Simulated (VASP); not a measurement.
Set up this calculation in VASP 6.6.1, as the native input.

- Task: single point
- Functional: PBE
- Potentials or basis: VASP PAW PBE potentials, release 64 (Si, Ru_pv)
- Cutoff: 500 eV
- k mesh: 8 × 8 × 8
- Occupations: fermi-dirac, width 0.02 eV
- Spin: no spin polarisation
- Dipole correction: no
- Further INCAR settings: ALGO = Normal; EDIFF = 1e-06; NBANDS = 16

The structure of SiRu lies in POSCAR:

```
SiRu
1.0
    2.9124948224      0.0000000000      0.0000000000
    0.0000000000      2.9124948224      0.0000000000
    0.0000000000      0.0000000000      2.9124948224
Si Ru
1 1
Direct
    0.5000000000      0.5000000000      0.5000000000
    0.0000000000      0.0000000000      0.0000000000
```

The input as run:

INCAR

```
  PREC = Accurate
  ENCUT = 500
  EDIFF = 1E-6
  ISMEAR = -1
  SIGMA = 0.02
  LREAL = F
  LASPH = T
  NELM = 120
  ALGO = Normal
  ISIF = 2
  LWAVE = F
  LCHARG = F
  GGA = PE
  NBANDS = 16
  GGA_COMPAT = F
```

KPOINTS

```
regular mesh
0
Gamma
  8 8 8
```

Potentials or basis: VASP PAW PBE potentials, release 64 (Si, Ru_pv).

Run with:

```bash
$ cat potpaw_PBE.64/Si/POTCAR potpaw_PBE.64/Ru_pv/POTCAR > POTCAR
$ mpirun -np 1 vasp_std > vasp.out
```

Results of the run:

```
Pressure               : 6.0 GPa
Band gap on the k mesh : zero (bands 9 and 10 overlap by 1.33 eV)
```

Caveat: the cell stands under pressure.

Run time: 5.5 s on 1 thread of Intel(R) Xeon(R) Platinum 8488C (Sapphire Rapids), with other jobs on the host, peak memory 0.14 GiB.
